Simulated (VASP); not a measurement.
## Rh: single point with PBEsol

Rh:

```
Rh
1.0
     2.68874    0.00000    0.17638
    -1.34437    2.32851   -0.08819
     0.28398    0.00000    4.32902
Rh
2
Direct
  0.66667 0.33333 0.75000
  0.33333 0.66667 0.25000
```

This cell differs from its parent crystal: strain +0.1312 x Voigt [0, 0, 0, 0, 1, 0].

```
Program             : VASP 6.6.1
Task                : single point
Functional          : PBEsol
Potentials or basis : VASP PAW PBE potentials, release 64 (Rh_pv)
Cutoff              : 520 eV
k mesh              : 24 × 24 × 14
Occupations         : gaussian, width 0.15 eV
Spin                : no spin polarisation
```

```
Pressure               : 3.9 GPa
Largest force          : 0.288 eV/Å
Band gap on the k mesh : zero (bands 15 and 16 overlap by 2.39 eV)
```

Forces on the atoms (eV/Å):
```
Rh   0.000 -0.288  0.000
Rh   0.000  0.288  0.000
```

Stress tensor (GPa, compression positive):
```
  2.99   0.00 -11.27
  0.00   0.52   0.00
-11.27   0.00   8.06
```

Levels at points of the mesh, in eV from the Fermi level:
```csv
k point,band 12,band 13,band 14,band 15,band 16,band 17,band 18,band 19
"(0.00, 0.00, 0.00)",-2.67,-2.56,-2.01,-1.65,-0.03,0.07,0.75,9.01
"(0.50, 0.00, 0.00)",-2.26,-1.80,0.45,0.62,0.75,3.08,5.17,9.15
"(0.00, 0.50, 0.00)",-2.35,-1.74,0.45,0.45,0.71,3.05,5.17,10.47
"(0.00, 0.00, 0.50)",-3.27,-2.76,-2.76,-1.06,-1.06,0.07,0.07,15.04
"(0.50, 0.00, 0.50)",-1.60,-0.52,-0.33,0.42,0.77,2.21,3.36,8.44
"(0.00, 0.50, 0.50)",-1.75,-0.33,-0.33,0.63,0.63,2.68,2.68,9.46
```

It took 5.9 min on 1 thread of Intel(R) Xeon(R) 6975P-C (Granite Rapids), on a shared host, peak memory 0.95 GiB.

Caveat: the cell differs from its parent crystal (strain +0.1312 x Voigt [0, 0, 0, 0, 1, 0]); the stress differs along the axes, from 1 to 8 GPa; the PAW data sets were made with another functional, which shifts forces and pressure a little.
